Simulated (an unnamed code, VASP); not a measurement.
## Mg: VASP beside the unnamed code

```
Mg
1.0
     3.06543    0.00000    0.00000
    -1.53271    2.65474    0.00000
     0.00000    0.00000   10.14710
Mg
2
Cartesian
  0.0000 1.7698 8.6966
  1.5327 0.8849 1.4505
```

Alike in both runs: task relaxation of cell and atoms; functional PBE; k mesh 12 × 12 × 4; occupations gaussian, width 0.1 eV; no spin polarisation.

|  | VASP | unnamed code |
| --- | --- | --- |
| version | VASP 6.6.1 | unnamed code |
| potentials or method | VASP PAW PBE potentials, release 64 (Mg_sv) | scalar-relativistic, plane waves, PAW |
| plane-wave cutoff (eV) | 840 | 420 |
| valence electrons in the cell | 20 | 20 |

```tsv
	VASP	unnamed code	unnamed code less VASP
gap on the k mesh at the Fermi level, each at its own relaxed structure (eV)	none	none	-
relaxed volume (Å³/atom)	22.75	41.92	+19.164
relaxed length of the cell vector where the two differ most in proportion (Å)	5.240	10.070	+4.8294
```

A gap of «none» marks a metal or a gap that the smearing closes. One of these differences is far larger than is usual between the two programs; its cause wasn't traced.

Noted on VASP's run: the volume moved by over 15 %.

Time and hardware:

|  | VASP | unnamed code |
| --- | --- | --- |
| wall time | not given | 11 s |
| run on | 1 core | 2 threads |
| processor | Intel Xeon Platinum 8488C (Sapphire Rapids) | Arm Neoverse V1 |
| launch command | `mpirun -np 1 vasp_std > vasp.out` | `dft run input.yaml --threads 2 --pin off --max-ram 5120MiB --backend cpu --events-out ev --progress --plain --runs-dir out` |

Each run was timed once on a host shared with other jobs, which can slow it. The unnamed code's time covers its whole relaxation, of 5 steps. The unnamed code was a development build.
